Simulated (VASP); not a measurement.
# Ag (P6_3/mmc) in VASP: further runs

Ag is run at these levels: r2SCAN; tasks: single point.

Everything below comes from runs of VASP 6.6.1. Logs are shortened: lines on timing, memory, paths and dates and some standing lists are left out, and cuts for length are marked.

## Step 1: The cell of the first run

Symmetry: P6_3/mmc, No. 194, hexagonal system. The conventional cell has a = 2.976 Å, b = 2.976 Å, c = 4.748 Å, α = 90.00°, β = 90.00°, γ = 120.00°. Within 3.9 Å of Ag (site symmetry -6m2) lie 12 Ag at 2.93 to 2.98 Å.

This isn't the form of Ag at room conditions, which is fcc.

## Step 2: Single point, r2SCAN (strain +0.025 along x and y, +0.000 along z)

POSCAR reads:

```
Ag
1.0
    2.9762881598      0.0000000000      0.0000000000
   -1.4881440799      2.5775411553      0.0000000000
    0.0000000000      0.0000000000      4.7478463288
Ag
2
Direct
    0.3333333333      0.6666666667      0.2500000000
    0.6666666667      0.3333333333      0.7500000000
```

INCAR.step1 reads:

```
SYSTEM = Ag
  PREC = Accurate
  ENCUT = 520
  ISMEAR = 0
  SIGMA = 0.15
  LREAL = .False.
  LASPH = .True.
  NELM = 60
  NBANDS = 18
  GGA = PE
  ALGO = Normal
  EDIFF = 1E-4
  LWAVE = .True.
  LCHARG = .False.
```

INCAR.step2 reads:

```
SYSTEM = Ag
  PREC = Accurate
  ENCUT = 520
  EDIFF = 1E-6
  ISMEAR = 0
  SIGMA = 0.15
  LREAL = .False.
  LASPH = .True.
  NELM = 60
  ALGO = Normal
  ISIF = 2
  LWAVE = .False.
  LCHARG = .True.
  METAGGA = R2SCAN
  LMIXTAU = .True.
  LELF = .True.
  LVHAR = .True.
  NBANDS = 18
  ISTART = 1
```

KPOINTS reads:

```
regular mesh
0
Gamma
  24 24 14
  0 0 0
```

Potentials or basis: VASP PAW PBE potentials, release 64 (Ag).

The run is started by

```bash
> cat potpaw_PBE.64/Ag/POTCAR > POTCAR
> cp INCAR.step1 INCAR
> mpirun -np 1 vasp_std > vasp.out
> cp INCAR.step2 INCAR
> mpirun -np 1 vasp_std > vasp.out
```

OUTCAR:

```text
SYSTEM = Ag
   PREC = Accurate
   ENCUT = 520
   EDIFF = 1E-6
   ISMEAR = 0
   LREAL = .False.
   LASPH = .True.
   NELM = 60
   ISIF = 2
   METAGGA = R2SCAN
   ISTART = 1

 ion  position               nearest neighbor table
   1  0.333  0.667  0.250-   2 2.93   2 2.93   2 2.93   2 2.93   2 2.93   2 2.93
   2  0.667  0.333  0.750-   1 2.93   1 2.93   1 2.93   1 2.93   1 2.93   1 2.93

  LATTYP: Found a hexagonal cell.
 ALAT       =     2.9762881598
 C/A-ratio  =     1.5952240085

  Lattice vectors:

 A1 = (   2.9762881598,   0.0000000000,   0.0000000000)
 A2 = (  -1.4881440799,   2.5775411553,   0.0000000000)
 A3 = (   0.0000000000,   0.0000000000,   4.7478463288)

Analysis of symmetry for initial positions (statically):
=====================================================================
 Subroutine PRICEL returns:
 Original cell was already a primitive cell.

 Routine SETGRP: Setting up the symmetry group for a
 hexagonal supercell.

 Subroutine GETGRP returns: Found 24 space group operations
 (whereof 12 operations were pure point group operations)
 out of a pool of 24 trial point group operations.

The static configuration has the point symmetry D_3d.
 The point group associated with its full space group is D_6h.

Analysis of symmetry for dynamics (positions and initial velocities):
=====================================================================
 Subroutine PRICEL returns:
 Original cell was already a primitive cell.

 Routine SETGRP: Setting up the symmetry group for a
 hexagonal supercell.

 Subroutine GETGRP returns: Found 24 space group operations
 (whereof 12 operations were pure point group operations)
 out of a pool of 24 trial point group operations.

The dynamic configuration has the point symmetry D_3d.
 The point group associated with its full space group is D_6h.

 Subroutine INISYM returns: Found 24 space group operations
 (whereof 12 operations are pure point group operations),
 and found     1 'primitive' translations

----------------------------------------------------------------------------------------

                                     Primitive cell

  volume of cell :      36.4231

  direct lattice vectors                    reciprocal lattice vectors
     2.976288160  0.000000000  0.000000000     0.335988972  0.193983324  0.000000000
    -1.488144080  2.577541155  0.000000000     0.000000000  0.387966647  0.000000000
     0.000000000  0.000000000  4.747846329     0.000000000  0.000000000  0.210621813

  length of vectors
     2.976288160  2.976288160  4.747846329     0.387966647  0.387966647  0.210621813

  position of ions in fractional coordinates (direct lattice)
     0.333333333  0.666666667  0.250000000
     0.666666667  0.333333333  0.750000000

  ion indices of the primitive-cell ions
   primitive index   ion index
                 1           1
                 2           2

----------------------------------------------------------------------------------------

 KPOINTS: regular mesh

Automatic generation of k-mesh.
 Grid dimensions read from file:
 generate k-points for:   24   24   14

 Generating k-lattice:

  Cartesian coordinates                     Fractional coordinates (reciprocal lattice)
     0.013999541  0.008082638  0.000000000     0.041666667  0.000000000  0.000000000
     0.000000000  0.016165277  0.000000000     0.000000000  0.041666667  0.000000000
     0.000000000  0.000000000  0.015044415     0.000000000  0.000000000  0.071428571

  Length of vectors
     0.016165277  0.016165277  0.015044415

  Shift w.r.t. Gamma in fractional coordinates (k-lattice)
     0.000000000  0.000000000  0.000000000

 Subroutine IBZKPT returns following result:
 ===========================================

 Found    488 irreducible k-points:

 Following reciprocal coordinates:
            Coordinates               Weight
  0.000000  0.000000  0.000000      1.000000
  0.041667  0.000000  0.000000      6.000000
  0.083333  0.000000  0.000000      6.000000
  0.125000  0.000000  0.000000      6.000000
  0.166667  0.000000  0.000000      6.000000
  0.208333  0.000000  0.000000      6.000000
[... 16 lines left out ...]
  0.416667  0.041667  0.000000     12.000000
  0.458333  0.041667  0.000000     12.000000
 [... further k-points ...]
   k-points           NKPTS =    488   k-points in BZ     NKDIM =    488   number of bands    NBANDS=     18
   number of dos      NEDOS =    301   number of ions     NIONS =      2
   total plane-waves  NPLWV =  20736
   dimension x,y,z NGX =    24 NGY =   24 NGZ =   36
   dimension x,y,z NGXF=    48 NGYF=   48 NGZF=   72
   ions per type =               2
   NGX,Y,Z   is equivalent  to a cutoff of  13.41, 13.41, 12.61 a.u.
   NGXF,Y,Z  is equivalent  to a cutoff of  26.81, 26.81, 25.21 a.u.
 SYSTEM =  Ag
   PREC   = accura    normal or accurate (medium, high low for compatibility)
   ISTART =      1    job   : 0-new  1-cont  2-samecut
   ICHARG =      0    charge: 1-file 2-atom 10-const
   ISPIN  =      1    spin polarized calculation?
   LNONCOLLINEAR =      F non collinear calculations
   LSORBIT =      F    spin-orbit coupling
   LASPH  =      T    aspherical Exc in radial PAW
   ENCUT  =  520.0 eV  38.22 Ry    6.18 a.u.   5.53  5.53  8.83*2*pi/ulx,y,z
   NELM   =     60;   NELMIN=  2; NELMDL=  0     # of ELM steps
   EDIFF  = 0.1E-05   stopping-criterion for ELM
   LREAL  =      F    real-space projection
   EDIFFG = 0.1E-04   stopping-criterion for IOM
   NSW    =      0    number of steps for IOM
   IBRION =     -1    ionic relax: 0-MD 1-quasi-New 2-CG
   NFREE  =      0    steps in history (QN), initial steepest desc. (CG)
   ISIF   =      2    stress and relaxation
   ISYM   =      2    0-nonsym 1-usesym 2-fastsym
   POTIM  = 0.5000    time-step for ionic-motion
   TEBEG  =    0.0;   TEEND  =   0.0 temperature during run
   PSTRESS=    0.0 pullay stress
   NELECT =      22.0000    total number of electrons
   NUPDOWN=      -1.0000    fix difference up-down
   EMIN   =  10.00;   EMAX   =-10.00  energy-range for DOS
   EFERMI =   0.00;   METHOD = LEGACY
   ISMEAR =     0;   SIGMA  =   0.15  broadening in eV -4-tet -1-fermi 0-gaus
   EFERMI_NEDOS =   21; number of points for ismear=-14 and -15
   IALGO  =     38    algorithm
   IMIX   =      4    mixing-type and parameters
     AMIX     =   0.40;   BMIX     =  1.00
     AMIX_MAG =   1.60;   BMIX_MAG =  1.00
  volume/ion in A,a.u.               =      18.21       122.90
  Fermi-wavevector in a.u.,A,eV,Ry     =   1.383853  2.615103 26.055827  1.915049
  Thomas-Fermi vector in A             =   2.508412
   LORBIT       =      0    0 simple, 1 ext, 2 COOP (PROOUT), +10 PAW based schemes
   METAGGA = R2SCAN    functional components
   LHFCALC =     F    Hartree Fock is set to
   AEXX    =    0.0000 exact exchange contribution
   IVDW    =     0    specifies the selected vdW correction
   LEPSILON=     F    determine dielectric tensor
   LRPA    =     F    only Hartree local field effects (RPA)
 non-spin polarized calculation
 Gauss-broadening in eV      SIGMA  =   0.15
  energy-cutoff  :      520.00
  volume of cell :       36.42
 maximum number of plane-waves:      1014
 NGX is ok and might be reduce to    24

 number of electron      22.0000002 magnetization

 Free energy of the ion-electron system (eV)
  ---------------------------------------------------
  ext. energy  EPLUGINS =         0.00000000
  ---------------------------------------------------
  free energy    TOTEN  =       -42.68008038 eV

  energy without entropy =      -42.67342133  energy(sigma->0) =      -42.67675086

 E-fermi :   7.6159     XC(G=0): -12.5128

 val. band max:        7.6139803866   @ k =   0.0417   0.0417   0.0714
 cond. band min:       7.6284340144   @ k =   0.3333   0.1667   0.3571
 fundamental gap:      0.0144536278
 Fermi energy:         7.6159021445

 k-point     1 :       0.0000    0.0000    0.0000
  band No.  band energies     occupation
      1       0.0873      2.00000
      2       1.2430      2.00000
      3       2.7300      2.00000
      4       2.7300      2.00000
      5       2.7332      2.00000
      6       2.9633      2.00000
[... 10 lines left out ...]
     17      25.6803      0.00000
     18      25.9824      0.00000

 k-point     2 :       0.0417    0.0000    0.0000
  band No.  band energies     occupation
      1       0.1338      2.00000
      2       1.2678      2.00000
      3       2.6520      2.00000
      4       2.7529      2.00000
      5       2.8097      2.00000
      6       2.9553      2.00000
[... 10 lines left out ...]
     17      26.0173      0.00000
     18      26.0440      0.00000

 k-point     3 :       0.0833    0.0000    0.0000
  band No.  band energies     occupation
      1       0.2709      2.00000
      2       1.3383      2.00000
      3       2.5677      2.00000
      4       2.8207      2.00000
      5       2.8850      2.00000
      6       2.9424      2.00000
[... 10 lines left out ...]
     17      26.1036      0.00000
     18      26.3823      0.00000

 k-point     4 :       0.1250    0.0000    0.0000
  band No.  band energies     occupation
      1       0.4908      2.00000
      2       1.4415      2.00000
      3       2.4838      2.00000
      4       2.8838      2.00000
      5       2.9302      2.00000
      6       2.9882      2.00000
[... 375 lines left out ...]
      4       2.6073      2.00000
      5       3.0596      2.00000
      6       3.0922      2.00000
[... 10 lines left out ...]
     17      19.4955      0.00000
     18      23.8868      0.00000

 k-point    23 :       0.4167    0.0417    0.0000
  band No.  band energies     occupation
      1       1.3262      2.00000
      2       1.6491      2.00000
      3       1.6631      2.00000
      4       2.5760      2.00000
      5       3.0254      2.00000
      6       3.1506      2.00000
[... 10 lines left out ...]
     17      18.6488      0.00000
     18      23.6722      0.00000

 k-point    24 :       0.4583    0.0417    0.0000
  band No.  band energies     occupation
      1       1.2982      2.00000
      2       1.6036      2.00000
      3       1.6522      2.00000
      4       2.5601      2.00000
      5       3.0080      2.00000
      6       3.1800      2.00000
[... 10 lines left out ...]
     17      18.0848      0.00000
     18      23.5639      0.00000

 [... further k-points ...]

------------------------ aborting loop because EDIFF is reached ----------------------------------------

  FORCE on cell =-STRESS in cart. coord.  units (eV):
  Direction    XX          YY          ZZ          XY          YZ          ZX
  --------------------------------------------------------------------------------------
  -------------------------------------------------------------------------------------
  Total       -1.1522548     -1.1522548     -0.6447318     -0.0000000     -0.0000000      0.0000000
  in kB      -50.6852816    -50.6852816    -28.3604075     -0.0000000     -0.0000000      0.0000000
  external PRESSURE =     -43.2436569 kB  Pullay stress =       0.0000000 kB

 VOLUME and BASIS-vectors are now :
 -----------------------------------------------------------------------------
  energy-cutoff  :      520.00
  volume of cell :       36.42
      direct lattice vectors                 reciprocal lattice vectors
     2.976288160  0.000000000  0.000000000     0.335988972  0.193983324  0.000000000
    -1.488144080  2.577541155  0.000000000     0.000000000  0.387966647  0.000000000
     0.000000000  0.000000000  4.747846329     0.000000000  0.000000000  0.210621813

 POSITION                                       TOTAL-FORCE (eV/Angst)
 -----------------------------------------------------------------------------------
     -0.00000      1.71836      1.18696         0.000000      0.000000      0.000000
      1.48814      0.85918      3.56088        -0.000000      0.000000      0.000000
 -----------------------------------------------------------------------------------
    total drift:                               -0.000000      0.000000     -0.000000

  FREE ENERGIE OF THE ION-ELECTRON SYSTEM (eV)
  ---------------------------------------------------
  free  energy   TOTEN  =       -42.6800803843 eV

  energy  without entropy=      -42.6734213257  energy(sigma->0) =      -42.67675086
```

It used 360 s of CPU time on 1 thread of Intel Xeon 8259CL, on a shared host.

Results:

```
Free energy            : -42.6801 eV
Pressure               : -4.3 GPa
Band gap on the k mesh : zero (bands 11 and 12 overlap by 7.63 eV)
```

Caveat: the cell differs from its parent crystal (strain +0.025 along x and y, +0.000 along z); the cell stands under tension; the PAW data sets were made with another functional, which shifts forces and pressure a little.

## Step 3: Single point, r2SCAN (strain +0.050 along x and y, +0.000 along z)

POSCAR reads:

```
Ag
1.0
    3.0488805539      0.0000000000      0.0000000000
   -1.5244402769      2.6404080128      0.0000000000
    0.0000000000      0.0000000000      4.7478463288
Ag
2
Direct
    0.3333333333      0.6666666667      0.2500000000
    0.6666666667      0.3333333333      0.7500000000
```

INCAR.step1 reads:

```
ALGO = Normal
EDIFF = 1E-4
ENCUT = 520
GGA = PE
ISMEAR = 0
LASPH = T
LCHARG = F
LREAL = F
LWAVE = T
NBANDS = 18
NELM = 100
PREC = Accurate
SIGMA = 0.15
```

INCAR.step2 reads:

```
ALGO = Normal
EDIFF = 1E-6
ENCUT = 520
ISIF = 2
ISMEAR = 0
ISTART = 1
LASPH = T
LCHARG = F
LMIXTAU = T
LREAL = F
LWAVE = F
METAGGA = R2SCAN
NBANDS = 18
NELM = 100
PREC = Accurate
SIGMA = 0.15
```

KPOINTS reads:

```
k-points
0
Gamma
  24 24 14
```

Potentials or basis: VASP PAW PBE potentials, release 64 (Ag).

The run is started by

```bash
> cat potpaw_PBE.64/Ag/POTCAR > POTCAR
> cp INCAR.step1 INCAR
> mpirun -np 1 vasp_std > vasp.out
> cp INCAR.step2 INCAR
> mpirun -np 1 vasp_std > vasp.out
```

It used 370 s of CPU time on 1 thread of Intel Xeon 8259CL, on a shared host.

Results (log left out):

```
Free energy            : -42.6044 eV
Pressure               : -7.4 GPa
Band gap on the k mesh : zero (bands 11 and 12 overlap by 7.36 eV)
```

Stress tensor (GPa, compression positive):
```
-8.29  0.00  0.00
 0.00 -8.29  0.00
 0.00  0.00 -5.46
```

Levels at points of the mesh, in eV from the Fermi level:
```tsv
k point	band 9	band 10	band 11	band 12	band 13	band 14
(0.00, 0.00, 0.00)	-4.39	-3.39	-3.39	0.27	3.67	15.47
(0.50, 0.00, 0.00)	-3.25	-3.18	-0.03	1.04	6.93	7.09
(0.00, 0.00, 0.50)	-3.66	-3.66	-3.66	-3.66	11.65	11.65
(0.50, 0.00, 0.50)	-3.30	-3.30	0.88	0.88	3.95	3.95
```

Caveat: the cell differs from its parent crystal (strain +0.050 along x and y, +0.000 along z); the cell stands under tension; the PAW data sets were made with another functional, which shifts forces and pressure a little.

The gap in the log of VASP goes by the Fermi energy; the results here count the filled bands.